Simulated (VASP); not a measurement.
Input of a VASP 6.6.1 run:

Contents of INCAR:

```
PREC     = Accurate       # precision mode
ENCUT    = 520            # plane-wave cutoff, eV
EDIFF    = 1E-6           # SCF threshold, eV
ISMEAR   = 0              # smearing method
SIGMA    = 0.05           # smearing width, eV
LREAL    = False          # projectors in reciprocal space
LASPH    = True           # aspherical terms in the spheres
NELM     = 120            # most SCF steps
ALGO     = Normal         # electronic algorithm
ISIF     = 2              # what is computed and relaxed
LWAVE    = False          # write WAVECAR
LCHARG   = True           # write CHGCAR
GGA      = PE             # functional
LELF     = True           # ELF
LVHAR    = True         
NBANDS   = 46             # bands
NELECT   = 64.0         
GGA_COMPAT= False
```

Contents of KPOINTS:

```
Automatic mesh
0
Gamma
  3 3 3
```

File POSCAR:

```
HC16
1.0
    0.0000000000      3.5700000000      3.5700000000
    3.5700000000      0.0000000000      3.5700000000
    3.5700000000      3.5700000000      0.0000000000
C H
16 1
Direct
   -0.0075536415      0.0069264706      0.0014421569
    0.1178600840      0.1302208683      0.1291609244
   -0.0058959384      0.0059040616      0.5028956583
    0.1182957983      0.1304770308      0.6281075630
   -0.0057953782      0.5028701681     -0.0025410364
    0.1063179272      0.6295257703      0.1276719888
   -0.0064483193      0.5036533613      0.5026505602
    0.1186896359      0.6320047619      0.6243703081
    0.4955694678      0.0137131653      0.0030630252
    0.6195266106      0.1302081232      0.1329851541
    0.4919736695      0.0071971989      0.5069229692
    0.6210147059      0.1305410364      0.6288309524
    0.4889056022      0.4929039216     -0.0098364146
    0.6309344538      0.6390056022      0.1392862745
    0.4949998599      0.5046575630      0.5072365546
    0.6198469188      0.6321911765      0.6263323529
    0.3902759104      0.6871859944      1.1076173669
```

Potentials or basis: VASP PAW PBE potentials, release 64 (C, H).

Run with:

```console
$ cat potpaw_PBE.64/C/POTCAR potpaw_PBE.64/H/POTCAR > POTCAR
$ mpirun -np 1 vasp_std > vasp.out
```

(1) Estimate the largest force.

Results:

(1) 0.064 eV/Å.

Caveat: the k points lie up to 0.51 Å⁻¹ apart; the cell carries a net charge on a neutralising background, which shifts energy and pressure.

The PBE single point behind this (17 atoms in its input) took 1.7 min (wall time) on one MPI rank of Intel Xeon 8481C. The host was shared, so the time is rough.
